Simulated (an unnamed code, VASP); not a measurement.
SrCl2 in VASP and in the unnamed code

```xyz
3
Lattice="0.0000 3.4977 3.4977 3.4977 0.0000 3.4977 3.4977 3.4977 0.0000" Properties=species:S:1:pos:R:3 pbc="T T T"
Sr    0.0000    0.0000    0.0000
Cl    1.7488    1.7488    1.7488
Cl    5.2465    5.2465    5.2465
```

Alike in both runs: task single point; functional PBE-based screened hybrid with a share of 0.35 of exact exchange and HFSCREEN = 0.5; k mesh 4 × 4 × 4; no spin polarisation.

|  | VASP | unnamed code |
| --- | --- | --- |
| version | VASP 6.6.1 | unnamed code |
| potentials or method | VASP PAW PBE potentials, release 64 (Sr_sv, Cl) | plane waves |
| plane-wave cutoff (eV) | 520 | 420 |
| occupations | gaussian, width 0.01 eV | fixed |
| valence electrons in the cell | 24 | 24 |

|  | VASP | unnamed code | unnamed code less VASP |
| --- | --- | --- | --- |
| gap on the k mesh at the Fermi level (eV) | 6.26 | 6.27 | +0.009 |
| pressure (GPa) | 0.1 | 0.1 | -0.05 |

VASP's potentials were made for PBE, not for PBE-based screened hybrid. The unnamed code's warnings: stress exchange threshold loose, stress scf threshold loose.

Time and hardware:

|  | VASP | unnamed code |
| --- | --- | --- |
| wall time | not given | 5.7 s |
| run on | 1 core | 4 threads |
| processor | AMD EPYC 7R43 (Zen 3) | Arm Neoverse V2 |
| launch command | `mpirun -np 1 vasp_std > vasp.out` | `dft run input.yaml --threads 4 --pin off --max-ram 3686MiB --backend cpu --events-out ev --progress --plain --runs-dir out` |

Each run was timed once on a shared host, so it is rough. A run may also have computed things that aren't shown. The unnamed code was a development build. These times show the scale of the cost.
